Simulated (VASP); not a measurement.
# GaAs (R3m) in VASP: single point with HSE06

Aim: the single point of GaAs with HSE06.

Program: VASP 6.6.1. These are calculated values, not measurements. Logs are shortened: lines on timing, memory, paths and dates and some standing lists are left out, and cuts for length are marked.

## Step 1: The cell of the first run

Symmetry: R3m, No. 160, trigonal system. Conventional cell: a = 4.047 Å, b = 4.047 Å, c = 9.772 Å, α = 90.00°, β = 90.00°, γ = 120.00°. Within 3.2 Å of Ga (site symmetry 3m) lie 4 As at 2.45 to 2.47 Å. As (site symmetry 3m) has 4 Ga at 2.45 to 2.47 Å within 3.2 Å.

## Step 2: Single point, HSE06 (epitaxial 111 strain +1.0%)

POSCAR reads:

```
GaAs
1.0
   -0.0270148127      2.8344011337      2.8344011337
    2.8344011337     -0.0270148127      2.8344011337
    2.8344011337      2.8344011337     -0.0270148127
Ga As
1 1
Direct
   -0.0006033459     -0.0006033459     -0.0006033459
    0.2506033459      0.2506033459      0.2506033459
```

INCAR.step1 reads:

```
SYSTEM = GaAs
PREC = Accurate ; ENCUT = 520
EDIFF = 1E-5 ; ISMEAR = 0
SIGMA = 0.01 ; LREAL = .FALSE.
LASPH = .TRUE. ; NELM = 80
ALGO = Normal ; ISIF = 2
LWAVE = .TRUE. ; LCHARG = .FALSE.
NBANDS = 16 ; GGA = PE
KPAR = 4
```

INCAR.step2 reads:

```
SYSTEM = GaAs
PREC = Accurate ; ENCUT = 520
EDIFF = 1E-6 ; ISMEAR = 0
SIGMA = 0.01 ; LREAL = .FALSE.
LASPH = .TRUE. ; NELM = 80
ALGO = Normal ; ISIF = 2
LWAVE = .FALSE. ; LCHARG = .FALSE.
GGA = PE ; LHFCALC = .TRUE.
HFSCREEN = 0.2079 ; PRECFOCK = Normal
NBANDS = 16 ; ISTART = 1
KPAR = 4
```

KPOINTS reads:

```
Automatic mesh
0
G
  6 6 6
  0 0 0
```

Potentials or basis: VASP PAW PBE potentials, release 64 (Ga_d, As).

Started as:

```bash
$ cat potpaw_PBE.64/Ga_d/POTCAR potpaw_PBE.64/As/POTCAR > POTCAR
$ cp INCAR.step1 INCAR
$ mpirun -np 4 vasp_std > vasp.out
$ cp INCAR.step2 INCAR
$ mpirun -np 4 vasp_std > vasp.out
```

OUTCAR:

```text
SYSTEM = GaAs
   PREC = Accurate
   ENCUT = 520
   EDIFF = 1E-6
   ISMEAR = 0
   LREAL = .FALSE.
   LASPH = .TRUE.
   NELM = 80
   ISIF = 2
   GGA = PE
   LHFCALC = .TRUE.
   HFSCREEN = 0.2079
   PRECFOCK = Normal
   ISTART = 1

 ion  position               nearest neighbor table
   1  0.999  0.999  0.999-   2 2.45   2 2.47   2 2.47   2 2.47
   2  0.251  0.251  0.251-   1 2.45   1 2.47   1 2.47   1 2.47

  LATTYP: Found a trigonal (rhomboedric) cell.
 ALAT       =     4.0085395562
 COS(alpha) =     0.4904466759

  Lattice vectors:

 A1 = (  -0.0270148127,   2.8344011337,   2.8344011337)
 A2 = (   2.8344011337,  -0.0270148127,   2.8344011337)
 A3 = (   2.8344011337,   2.8344011337,  -0.0270148127)

Analysis of symmetry for initial positions (statically):
=====================================================================
 Subroutine PRICEL returns:
 Original cell was already a primitive cell.

 Routine SETGRP: Setting up the symmetry group for a
 trigonal (rhombohedral) supercell.

 Subroutine GETGRP returns: Found  6 space group operations
 (whereof  6 operations were pure point group operations)
 out of a pool of 12 trial point group operations.

The static configuration has the point symmetry C_3v.

Analysis of symmetry for dynamics (positions and initial velocities):
=====================================================================
 Subroutine PRICEL returns:
 Original cell was already a primitive cell.

 Routine SETGRP: Setting up the symmetry group for a
 trigonal (rhombohedral) supercell.

 Subroutine GETGRP returns: Found  6 space group operations
 (whereof  6 operations were pure point group operations)
 out of a pool of 12 trial point group operations.

The dynamic configuration has the point symmetry C_3v.

 Subroutine INISYM returns: Found  6 space group operations
 (whereof  6 operations are pure point group operations),
 and found     1 'primitive' translations

----------------------------------------------------------------------------------------

                                     Primitive cell

  volume of cell :      46.1933

  direct lattice vectors                    reciprocal lattice vectors
    -0.027014813  2.834401134  2.834401134    -0.173901955  0.175575373  0.175575373
     2.834401134 -0.027014813  2.834401134     0.175575373 -0.173901955  0.175575373
     2.834401134  2.834401134 -0.027014813     0.175575373  0.175575373 -0.173901955

  length of vectors
     4.008539556  4.008539556  4.008539556     0.303142398  0.303142398  0.303142398

  position of ions in fractional coordinates (direct lattice)
     0.999396654  0.999396654  0.999396654
     0.250603346  0.250603346  0.250603346

  ion indices of the primitive-cell ions
   primitive index   ion index
                 1           1
                 2           2

----------------------------------------------------------------------------------------

 KPOINTS: Automatic mesh

Automatic generation of k-mesh.
 Grid dimensions read from file:
 generate k-points for:    6    6    6

 Generating k-lattice:

  Cartesian coordinates                     Fractional coordinates (reciprocal lattice)
    -0.028983659  0.029262562  0.029262562     0.166666667  0.000000000 -0.000000000
     0.029262562 -0.028983659  0.029262562     0.000000000  0.166666667 -0.000000000
     0.029262562  0.029262562 -0.028983659     0.000000000  0.000000000  0.166666667

  Length of vectors
     0.050523733  0.050523733  0.050523733

  Shift w.r.t. Gamma in fractional coordinates (k-lattice)
     0.000000000  0.000000000  0.000000000

 Subroutine IBZKPT returns following result:
 ===========================================

 Found     32 irreducible k-points:

 Following reciprocal coordinates:
            Coordinates               Weight
  0.000000  0.000000  0.000000      1.000000
  0.166667  0.000000  0.000000      6.000000
  0.333333  0.000000  0.000000      6.000000
  0.500000  0.000000 -0.000000      3.000000
  0.166667  0.166667 -0.000000      6.000000
  0.333333  0.166667  0.000000     12.000000
[... 16 lines left out ...]
  0.500000  0.500000  0.166667      6.000000
 -0.333333  0.500000  0.166667     12.000000
 [... further k-points ...]
   k-points           NKPTS =     32   k-points in BZ     NKDIM =    216   number of bands    NBANDS=     16
   number of dos      NEDOS =    301   number of ions     NIONS =      2
   total plane-waves  NPLWV =  27000
   dimension x,y,z NGX =    30 NGY =   30 NGZ =   30
   dimension x,y,z NGXF=    60 NGYF=   60 NGZF=   60
   ions per type =               1   1
   NGX,Y,Z   is equivalent  to a cutoff of  12.44, 12.44, 12.44 a.u.
   NGXF,Y,Z  is equivalent  to a cutoff of  24.88, 24.88, 24.88 a.u.
 SYSTEM =  GaAs
   PREC   = accura    normal or accurate (medium, high low for compatibility)
   ISTART =      1    job   : 0-new  1-cont  2-samecut
   ICHARG =      0    charge: 1-file 2-atom 10-const
   ISPIN  =      1    spin polarized calculation?
   LNONCOLLINEAR =      F non collinear calculations
   LSORBIT =      F    spin-orbit coupling
   LASPH  =      T    aspherical Exc in radial PAW
   ENCUT  =  520.0 eV  38.22 Ry    6.18 a.u.   7.45  7.45  7.45*2*pi/ulx,y,z
   NELM   =     80;   NELMIN=  2; NELMDL=  0     # of ELM steps
   EDIFF  = 0.1E-05   stopping-criterion for ELM
   LREAL  =      F    real-space projection
   EDIFFG = 0.1E-04   stopping-criterion for IOM
   NSW    =      0    number of steps for IOM
   IBRION =     -1    ionic relax: 0-MD 1-quasi-New 2-CG
   NFREE  =      0    steps in history (QN), initial steepest desc. (CG)
   ISIF   =      2    stress and relaxation
   ISYM   =      3    0-nonsym 1-usesym 2-fastsym
   POTIM  = 0.5000    time-step for ionic-motion
   TEBEG  =    0.0;   TEEND  =   0.0 temperature during run
   PSTRESS=    0.0 pullay stress
   NELECT =      18.0000    total number of electrons
   NUPDOWN=      -1.0000    fix difference up-down
   EMIN   =  10.00;   EMAX   =-10.00  energy-range for DOS
   EFERMI =   0.00;   METHOD = LEGACY
   ISMEAR =     0;   SIGMA  =   0.01  broadening in eV -4-tet -1-fermi 0-gaus
   EFERMI_NEDOS =   21; number of points for ismear=-14 and -15
   IALGO  =     38    algorithm
   IMIX   =      1    mixing-type and parameters
     AMIX     =   0.40;   BMIX     =  1.00
     AMIX_MAG =   1.60;   BMIX_MAG =  1.00
  volume/ion in A,a.u.               =      23.10       155.86
  Fermi-wavevector in a.u.,A,eV,Ry     =   1.195747  2.259635 19.453770  1.429812
  Thomas-Fermi vector in A             =   2.331705
   LORBIT       =      0    0 simple, 1 ext, 2 COOP (PROOUT), +10 PAW based schemes
   GGA     = PE    functional components
   LHFCALC =     T    Hartree Fock is set to
   PRECFOCK=normal    Normal, Fast or Accurate (Low or Medium for compatibility)
   ENCUT4O =  -1.0   cutoff for four orbital integrals eV
   NKREDX  =     1    reduce k-point grid by
   NKREDY  =     1    reduce k-point grid by
   NKREDZ  =     1    reduce k-point grid by
   AEXX    =    0.2500 exact exchange contribution
   HFSCREEN=    0.2079 screening length (either q_TF or 0.3 A-1)
   HFSCREENC=   0.2079 screening length for correlation (either q_TF or 0.3 A-1)
   ENCUTFOCK=  -1.0 apply spherical cutoff to Coloumb kernel
   IVDW    =     0    specifies the selected vdW correction
   LEPSILON=     F    determine dielectric tensor
   LRPA    =     F    only Hartree local field effects (RPA)
 non-spin polarized calculation
 Gauss-broadening in eV      SIGMA  =   0.01
  energy-cutoff  :      520.00
  volume of cell :       46.19
 maximum number of plane-waves:      1262
 NGX is ok and might be reduce to    30
  NGX = 24; NGY = 24; NGZ = 24

 number of electron      17.9999987 magnetization

 Free energy of the ion-electron system (eV)
  ---------------------------------------------------
  ext. energy  EPLUGINS =         0.00000000
  ---------------------------------------------------
  free energy    TOTEN  =        -9.84490569 eV

  energy without entropy =       -9.84490569  energy(sigma->0) =       -9.84490569

 E-fermi :   3.4571     XC(G=0):  -7.8889

 val. band max:        3.3719536720   @ k =   0.0000   0.0000   0.0000
 cond. band min:       4.5272913045   @ k =   0.0000   0.0000   0.0000
 fundamental gap:      1.1553376325
 Fermi energy:         3.4570983210

 k-point     1 :       0.0000    0.0000    0.0000
  band No.  band energies     occupation
      1     -14.0373      2.00000
      2     -14.0366      2.00000
      3     -14.0366      2.00000
      4     -13.9611      2.00000
      5     -13.9611      2.00000
      6     -10.4886      2.00000
[... 8 lines left out ...]
     15      14.3367      0.00000
     16      14.3367      0.00000

 k-point     2 :       0.1667    0.0000    0.0000
  band No.  band energies     occupation
      1     -14.0490      2.00000
      2     -14.0322      2.00000
      3     -14.0317      2.00000
      4     -13.9614      2.00000
      5     -13.9611      2.00000
      6     -10.1575      2.00000
[... 8 lines left out ...]
     15      13.1889      0.00000
     16      13.3043      0.00000

 k-point     3 :       0.3333    0.0000    0.0000
  band No.  band energies     occupation
      1     -14.0726      2.00000
      2     -14.0238      2.00000
      3     -14.0231      2.00000
      4     -13.9608      2.00000
      5     -13.9598      2.00000
      6      -9.2967      2.00000
[... 8 lines left out ...]
     15      13.7864      0.00000
     16      14.0178      0.00000

 k-point     4 :       0.5000    0.0000   -0.0000
  band No.  band energies     occupation
      1     -14.0840      2.00000
      2     -14.0204      2.00000
      3     -14.0197      2.00000
      4     -13.9596      2.00000
      5     -13.9582      2.00000
      6      -8.6588      2.00000
[... 8 lines left out ...]
     15      16.0504      0.00000
     16      16.3066      0.00000
[... 324 lines left out ...]
 k-point    22 :      -0.1667    0.3333    0.1667
  band No.  band energies     occupation
      1     -14.0912      2.00000
      2     -14.0141      2.00000
      3     -14.0080      2.00000
      4     -13.9695      2.00000
      5     -13.9567      2.00000
      6      -8.5981      2.00000
[... 8 lines left out ...]
     15      15.3796      0.00000
     16      17.4153      0.00000

 k-point    23 :       0.5000    0.5000    0.1667
  band No.  band energies     occupation
      1     -14.1049      2.00000
      2     -14.0046      2.00000
      3     -14.0007      2.00000
      4     -13.9753      2.00000
      5     -13.9534      2.00000
      6      -8.0983      2.00000
[... 8 lines left out ...]
     15      16.6990      0.00000
     16      17.3693      0.00000

 k-point    24 :      -0.3333    0.5000    0.1667
  band No.  band energies     occupation
      1     -14.1047      2.00000
      2     -14.0070      2.00000
      3     -13.9980      2.00000
      4     -13.9738      2.00000
      5     -13.9554      2.00000
      6      -7.8081      2.00000
[... 8 lines left out ...]
     15      16.5831      0.00000
     16      17.6568      0.00000

 [... further k-points ...]

------------------------ aborting loop because EDIFF is reached ----------------------------------------

  FORCE on cell =-STRESS in cart. coord.  units (eV):
  Direction    XX          YY          ZZ          XY          YZ          ZX
  --------------------------------------------------------------------------------------
  -------------------------------------------------------------------------------------
  Total       -0.1813393     -0.1813393     -0.1813393      0.1613438      0.1613438      0.1613438
  in kB       -6.2896098     -6.2896098     -6.2896098      5.5960830      5.5960830      5.5960830
  external PRESSURE =      -6.2896098 kB  Pullay stress =       0.0000000 kB

 VOLUME and BASIS-vectors are now :
 -----------------------------------------------------------------------------
  energy-cutoff  :      520.00
  volume of cell :       46.19
      direct lattice vectors                 reciprocal lattice vectors
    -0.027014813  2.834401134  2.834401134    -0.173901955  0.175575373  0.175575373
     2.834401134 -0.027014813  2.834401134     0.175575373 -0.173901955  0.175575373
     2.834401134  2.834401134 -0.027014813     0.175575373  0.175575373 -0.173901955

 POSITION                                       TOTAL-FORCE (eV/Angst)
 -----------------------------------------------------------------------------------
      5.63838      5.63838      5.63838        -0.001329     -0.001329     -0.001329
      1.41385      1.41385      1.41385         0.001329      0.001329      0.001329
 -----------------------------------------------------------------------------------
    total drift:                               -0.000127     -0.000129     -0.000096

  FREE ENERGIE OF THE ION-ELECTRON SYSTEM (eV)
  ---------------------------------------------------
  free  energy   TOTEN  =        -9.8449056895 eV

  energy  without entropy=       -9.8449056895  energy(sigma->0) =       -9.84490569
```

Run time: 19 min. Hardware: 4 MPI ranks of Intel Xeon Platinum 8375C at 2.90GHz (Ice Lake), shared host; peak memory 0.29 GiB.

What came out:

```
Free energy            : -9.8449 eV
Pressure               : -0.6 GPa
Band gap on the k mesh : 1.16 eV
```

Forces in eV/Å, atoms in the order of the input:
```
Ga  -0.001 -0.001 -0.001
As   0.001  0.001  0.001
```

Levels at points of the mesh, in eV from the valence-band top:
```
           k point  band 6  band 7  band 8  band 9  band 10  band 11  band 12  band 13
(0.00, 0.00, 0.00)  -13.86   -0.10   -0.10    0.00     1.16     4.41     4.41     4.58
(0.50, 0.00, 0.00)  -12.03   -7.15   -1.26   -1.21     1.67     5.37     5.44     8.58
(0.50, 0.50, 0.00)  -11.22   -7.33   -2.94   -2.83     2.02     2.30    11.20    11.28
(0.50, 0.50, 0.50)  -11.95   -7.12   -1.33   -1.33     1.49     5.31     5.31     8.48
```

Caveat: the cell differs from its parent crystal (epitaxial 111 strain +1.0%); the PAW data sets were made with another functional, which shifts forces and pressure a little.
